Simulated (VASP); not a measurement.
# Nb (Im-3m) in VASP: single point with r2SCAN

Aim: the single point of Nb with r2SCAN.

All numbers are computed with VASP 6.6.1; they aren't measurements. Logs are shortened: lines on timing, memory, paths and dates and some standing lists are left out, and cuts for length are marked.

## (1) The cell of the first run

Symmetry: Im-3m, No. 229, cubic system. The conventional cell has a = 3.272 Å, b = 3.272 Å, c = 3.272 Å, α = 90.00°, β = 90.00°, γ = 90.00°. Within 3.7 Å of Nb (site symmetry m-3m) lie 14 Nb at 2.83 to 3.27 Å.

## (2) Single point, r2SCAN

The input, POSCAR:

```
Nb
1.0
   -1.6362222516      1.6362222516      1.6362222516
    1.6362222516     -1.6362222516      1.6362222516
    1.6362222516      1.6362222516     -1.6362222516
Nb
1
Direct
    0.0000000000      0.0000000000      0.0000000000
```

The input, INCAR.step1:

```
SYSTEM = Nb
ALGO = Normal
EDIFF = 1E-5
ENCUT = 550
GGA = PE
GGA_COMPAT = .FALSE.
ISMEAR = 0
LASPH = .TRUE.
LCHARG = .FALSE.
LREAL = .FALSE.
LWAVE = .TRUE.
NBANDS = 12
NELM = 120
PREC = Accurate
SIGMA = 0.1
```

The input, INCAR.step2:

```
SYSTEM = Nb
ALGO = Normal
EDIFF = 1E-6
ENCUT = 550
GGA_COMPAT = .FALSE.
ISIF = 2
ISMEAR = 0
ISTART = 1
LASPH = .TRUE.
LCHARG = .FALSE.
LMIXTAU = .TRUE.
LREAL = .FALSE.
LWAVE = .FALSE.
METAGGA = R2SCAN
NBANDS = 12
NELM = 120
PREC = Accurate
SIGMA = 0.1
```

The input, KPOINTS:

```
k-points
0
G
  18 18 18
  0 0 0
```

Potentials or basis: VASP PAW PBE potentials, release 64 (Nb_sv).

Launch:

```console
$ cat potpaw_PBE.64/Nb_sv/POTCAR > POTCAR
$ cp INCAR.step1 INCAR
$ mpirun -np 1 vasp_std > vasp.out
$ cp INCAR.step2 INCAR
$ mpirun -np 1 vasp_std > vasp.out
```

OUTCAR:

```text
SYSTEM = Nb
   EDIFF = 1E-6
   ENCUT = 550
   ISIF = 2
   ISMEAR = 0
   ISTART = 1
   LASPH = .TRUE.
   LREAL = .FALSE.
   METAGGA = R2SCAN
   NELM = 120
   PREC = Accurate

 ion  position               nearest neighbor table
   1  0.000  0.000  0.000-

  LATTYP: Found a body centered cubic cell.
 ALAT       =     3.2724445032

  Lattice vectors:

 A1 = (  -1.6362222516,   1.6362222516,   1.6362222516)
 A2 = (   1.6362222516,  -1.6362222516,   1.6362222516)
 A3 = (   1.6362222516,   1.6362222516,  -1.6362222516)

Analysis of symmetry for initial positions (statically):
=====================================================================
 Subroutine PRICEL returns:
 Original cell was already a primitive cell.

 Routine SETGRP: Setting up the symmetry group for a
 body centered cubic supercell.

 Subroutine GETGRP returns: Found 48 space group operations
 (whereof 48 operations were pure point group operations)
 out of a pool of 48 trial point group operations.

The static configuration has the point symmetry O_h .

Analysis of symmetry for dynamics (positions and initial velocities):
=====================================================================
 Subroutine PRICEL returns:
 Original cell was already a primitive cell.

 Routine SETGRP: Setting up the symmetry group for a
 body centered cubic supercell.

 Subroutine GETGRP returns: Found 48 space group operations
 (whereof 48 operations were pure point group operations)
 out of a pool of 48 trial point group operations.

The dynamic configuration has the point symmetry O_h .

 Subroutine INISYM returns: Found 48 space group operations
 (whereof 48 operations are pure point group operations),
 and found     1 'primitive' translations

----------------------------------------------------------------------------------------

                                     Primitive cell

  volume of cell :      17.5221

  direct lattice vectors                    reciprocal lattice vectors
    -1.636222252  1.636222252  1.636222252     0.000000000  0.305581958  0.305581958
     1.636222252 -1.636222252  1.636222252     0.305581958  0.000000000  0.305581958
     1.636222252  1.636222252 -1.636222252     0.305581958  0.305581958  0.000000000

  length of vectors
     2.834020072  2.834020072  2.834020072     0.432158150  0.432158150  0.432158150

  position of ions in fractional coordinates (direct lattice)
     0.000000000  0.000000000  0.000000000

  ion indices of the primitive-cell ions
   primitive index   ion index
                 1           1

----------------------------------------------------------------------------------------

 KPOINTS: k-points

Automatic generation of k-mesh.
 Grid dimensions read from file:
 generate k-points for:   18   18   18

 Generating k-lattice:

  Cartesian coordinates                     Fractional coordinates (reciprocal lattice)
     0.000000000  0.016976775  0.016976775     0.055555556  0.000000000  0.000000000
     0.016976775  0.000000000  0.016976775     0.000000000  0.055555556  0.000000000
     0.016976775  0.016976775  0.000000000     0.000000000  0.000000000  0.055555556

  Length of vectors
     0.024008786  0.024008786  0.024008786

  Shift w.r.t. Gamma in fractional coordinates (k-lattice)
     0.000000000  0.000000000  0.000000000

 Subroutine IBZKPT returns following result:
 ===========================================

 Found    195 irreducible k-points:

 Following reciprocal coordinates:
            Coordinates               Weight
  0.000000  0.000000  0.000000      1.000000
  0.055556  0.000000  0.000000     12.000000
  0.111111  0.000000  0.000000     12.000000
  0.166667  0.000000  0.000000     12.000000
  0.222222  0.000000  0.000000     12.000000
  0.277778  0.000000  0.000000     12.000000
[... 16 lines left out ...]
  0.333333  0.111111  0.000000     48.000000
  0.388889  0.111111  0.000000     48.000000
 [... further k-points ...]
   k-points           NKPTS =    195   k-points in BZ     NKDIM =    195   number of bands    NBANDS=     12
   number of dos      NEDOS =    301   number of ions     NIONS =      1
   total plane-waves  NPLWV =  13824
   dimension x,y,z NGX =    24 NGY =   24 NGZ =   24
   dimension x,y,z NGXF=    48 NGYF=   48 NGZF=   48
   ions per type =               1
   NGX,Y,Z   is equivalent  to a cutoff of  14.08, 14.08, 14.08 a.u.
   NGXF,Y,Z  is equivalent  to a cutoff of  28.16, 28.16, 28.16 a.u.
 SYSTEM =  Nb
   PREC   = accura    normal or accurate (medium, high low for compatibility)
   ISTART =      1    job   : 0-new  1-cont  2-samecut
   ICHARG =      0    charge: 1-file 2-atom 10-const
   ISPIN  =      1    spin polarized calculation?
   LNONCOLLINEAR =      F non collinear calculations
   LSORBIT =      F    spin-orbit coupling
   LASPH  =      T    aspherical Exc in radial PAW
   ENCUT  =  550.0 eV  40.42 Ry    6.36 a.u.   5.42  5.42  5.42*2*pi/ulx,y,z
   NELM   =    120;   NELMIN=  2; NELMDL=  0     # of ELM steps
   EDIFF  = 0.1E-05   stopping-criterion for ELM
   LREAL  =      F    real-space projection
   EDIFFG = 0.1E-04   stopping-criterion for IOM
   NSW    =      0    number of steps for IOM
   IBRION =     -1    ionic relax: 0-MD 1-quasi-New 2-CG
   NFREE  =      0    steps in history (QN), initial steepest desc. (CG)
   ISIF   =      2    stress and relaxation
   ISYM   =      2    0-nonsym 1-usesym 2-fastsym
   POTIM  = 0.5000    time-step for ionic-motion
   TEBEG  =    0.0;   TEEND  =   0.0 temperature during run
   PSTRESS=    0.0 pullay stress
   NELECT =      13.0000    total number of electrons
   NUPDOWN=      -1.0000    fix difference up-down
   EMIN   =  10.00;   EMAX   =-10.00  energy-range for DOS
   EFERMI =   0.00;   METHOD = LEGACY
   ISMEAR =     0;   SIGMA  =   0.10  broadening in eV -4-tet -1-fermi 0-gaus
   EFERMI_NEDOS =   21; number of points for ismear=-14 and -15
   IALGO  =     38    algorithm
   IMIX   =      4    mixing-type and parameters
     AMIX     =   0.40;   BMIX     =  1.00
     AMIX_MAG =   1.60;   BMIX_MAG =  1.00
  volume/ion in A,a.u.               =      17.52       118.25
  Fermi-wavevector in a.u.,A,eV,Ry     =   1.482041  2.800652 29.884470  2.196447
  Thomas-Fermi vector in A             =   2.595877
   LORBIT       =      0    0 simple, 1 ext, 2 COOP (PROOUT), +10 PAW based schemes
   METAGGA = R2SCAN    functional components
   LHFCALC =     F    Hartree Fock is set to
   AEXX    =    0.0000 exact exchange contribution
   IVDW    =     0    specifies the selected vdW correction
   LEPSILON=     F    determine dielectric tensor
   LRPA    =     F    only Hartree local field effects (RPA)
 non-spin polarized calculation
 Gauss-broadening in eV      SIGMA  =   0.10
  energy-cutoff  :      550.00
  volume of cell :       17.52
 maximum number of plane-waves:       533
 NGX is ok and might be reduce to    24

 number of electron      13.0000001 magnetization

 Free energy of the ion-electron system (eV)
  ---------------------------------------------------
  ext. energy  EPLUGINS =         0.00000000
  ---------------------------------------------------
  free energy    TOTEN  =       -24.83803491 eV

  energy without entropy =      -24.83028929  energy(sigma->0) =      -24.83416210

 E-fermi :  11.5077     XC(G=0): -13.7880

 val. band max:       11.4954770110   @ k =   0.3333   0.2222   0.0000
 cond. band min:      11.5183954692   @ k =  -0.1667   0.2222   0.1111
 fundamental gap:      0.0229184582
 Fermi energy:        11.5077035702

 k-point     1 :       0.0000    0.0000    0.0000
  band No.  band energies     occupation
      1     -44.5959      2.00000
      2     -19.0697      2.00000
      3     -19.0697      2.00000
      4     -19.0697      2.00000
      5       5.1953      2.00000
      6      11.9602      0.00000
      7      11.9602      0.00000
      8      11.9602      0.00000
      9      15.1760      0.00000
     10      15.1760      0.00000
     11      26.4803      0.00000
     12      26.4803      0.00000

 k-point     2 :       0.0556    0.0000    0.0000
  band No.  band energies     occupation
      1     -44.5871      2.00000
      2     -19.1214      2.00000
      3     -19.0850      2.00000
      4     -19.0702      2.00000
      5       5.3342      2.00000
      6      11.8719      0.00000
      7      11.9382      0.00000
      8      12.0919      0.00000
      9      15.0351      0.00000
     10      15.1745      0.00000
     11      26.5973      0.00000
     12      26.7211      0.00000

 k-point     3 :       0.1111    0.0000    0.0000
  band No.  band energies     occupation
      1     -44.5616      2.00000
      2     -19.2685      2.00000
      3     -19.1291      2.00000
      4     -19.0715      2.00000
      5       5.7315      2.00000
      6      11.6285      0.08747
      7      11.8472      0.00000
      8      12.4821      0.00000
      9      14.7356      0.00000
     10      15.1777      0.00000
     11      26.8871      0.00000
     12      27.4193      0.00000

 k-point     4 :       0.1667    0.0000    0.0000
  band No.  band energies     occupation
      1     -44.5224      2.00000
      2     -19.4892      2.00000
      3     -19.1958      2.00000
      4     -19.0737      2.00000
      5       6.3238      2.00000
      6      11.2825      1.99855
      7      11.6546      0.03778
      8      13.1152      0.00000
      9      14.5196      0.00000
     10      15.2042      0.00000
     11      27.1360      0.00000
     12      28.4972      0.00000

 k-point     5 :       0.2222    0.0000    0.0000
  band No.  band energies     occupation
      1     -44.4738      2.00000
      2     -19.7528      2.00000
      3     -19.2767      2.00000
      4     -19.0764      2.00000
      5       6.9834      2.00000
      6      10.8944      2.00000
      7      11.4488      1.59528
      8      13.9639      0.00000
      9      14.5201      0.00000
     10      15.2738      0.00000
     11      26.9888      0.00000
     12      28.7544      0.00000
[... 228 lines left out ...]
      1     -44.4056      2.00000
      2     -20.0595      2.00000
      3     -19.3808      2.00000
      4     -19.1413      2.00000
      5       7.8603      2.00000
      6      10.5185      2.00000
      7      11.0510      2.00000
      8      14.3362      0.00000
      9      15.5633      0.00000
     10      15.7707      0.00000
     11      26.7109      0.00000
     12      28.0571      0.00000

 k-point    22 :       0.2778    0.1111    0.0000
  band No.  band energies     occupation
      1     -44.3591      2.00000
      2     -20.2710      2.00000
      3     -19.4763      2.00000
      4     -19.1471      2.00000
      5       8.0786      2.00000
      6      10.2216      2.00000
      7      11.4238      1.76488
      8      14.6088      0.00000
      9      15.8695      0.00000
     10      16.7767      0.00000
     11      25.7437      0.00000
     12      27.0884      0.00000

 k-point    23 :       0.3333    0.1111    0.0000
  band No.  band energies     occupation
      1     -44.3208      2.00000
      2     -20.4396      2.00000
      3     -19.5546      2.00000
      4     -19.1512      2.00000
      5       8.0300      2.00000
      6      10.0047      2.00000
      7      12.0879      0.00000
      8      14.8944      0.00000
      9      16.0214      0.00000
     10      17.9064      0.00000
     11      24.9487      0.00000
     12      25.8942      0.00000

 k-point    24 :       0.3889    0.1111    0.0000
  band No.  band energies     occupation
      1     -44.2957      2.00000
      2     -20.5480      2.00000
      3     -19.6056      2.00000
      4     -19.1538      2.00000
      5       7.9232      2.00000
      6       9.8715      2.00000
      7      12.7076      0.00000
      8      15.0342      0.00000
      9      16.2198      0.00000
     10      18.7916      0.00000
     11      24.3861      0.00000
     12      24.9527      0.00000

 [... further k-points ...]

------------------------ aborting loop because EDIFF is reached ----------------------------------------

  FORCE on cell =-STRESS in cart. coord.  units (eV):
  Direction    XX          YY          ZZ          XY          YZ          ZX
  --------------------------------------------------------------------------------------
  -------------------------------------------------------------------------------------
  Total        0.5702999      0.5702999      0.5702999      0.0000000      0.0000000     -0.0000000
  in kB       52.1467244     52.1467244     52.1467244      0.0000000      0.0000000     -0.0000000
  external PRESSURE =      52.1467244 kB  Pullay stress =       0.0000000 kB

 VOLUME and BASIS-vectors are now :
 -----------------------------------------------------------------------------
  energy-cutoff  :      550.00
  volume of cell :       17.52
      direct lattice vectors                 reciprocal lattice vectors
    -1.636222252  1.636222252  1.636222252     0.000000000  0.305581958  0.305581958
     1.636222252 -1.636222252  1.636222252     0.305581958  0.000000000  0.305581958
     1.636222252  1.636222252 -1.636222252     0.305581958  0.305581958  0.000000000

 POSITION                                       TOTAL-FORCE (eV/Angst)
 -----------------------------------------------------------------------------------
      0.00000      0.00000      0.00000         0.000000     -0.000000     -0.000000
 -----------------------------------------------------------------------------------
    total drift:                                0.000000      0.000000     -0.000000

  FREE ENERGIE OF THE ION-ELECTRON SYSTEM (eV)
  ---------------------------------------------------
  free  energy   TOTEN  =       -24.8380349077 eV

  energy  without entropy=      -24.8302892905  energy(sigma->0) =      -24.83416210
```

It took 1.9 min on 1 thread of Intel Xeon 8259CL, shared host; peak memory 0.18 GiB.

Results:

```yaml
Free_energy: -24.8380 eV
Pressure: 5.2 GPa
Band_gap_on_the_k_mesh: zero (an odd number of electrons rules out a gap without spin polarisation)
```

Levels at points of the mesh, in eV from the Fermi level:
| k point | band 2 | band 3 | band 4 | band 5 | band 6 | band 7 | band 8 | band 9 | band 10 | band 11 |
| --- | --- | --- | --- | --- | --- | --- | --- | --- | --- | --- |
| (0.00, 0.00, 0.00) | -30.58 | -30.58 | -30.58 | -6.31 | 0.45 | 0.45 | 0.45 | 3.67 | 3.67 | 14.97 |
| (0.50, 0.00, 0.00) | -32.15 | -31.07 | -30.59 | -4.01 | -1.78 | 2.42 | 3.70 | 4.45 | 6.91 | 12.27 |
| (0.50, 0.50, 0.50) | -31.64 | -31.64 | -31.64 | -4.04 | -4.04 | 6.08 | 6.08 | 6.08 | 9.80 | 9.80 |

Caveat: the cell stands under pressure; the PAW data sets were made with another functional, which shifts forces and pressure a little.

The gap in the log of VASP goes by the Fermi energy; the results here count the filled bands.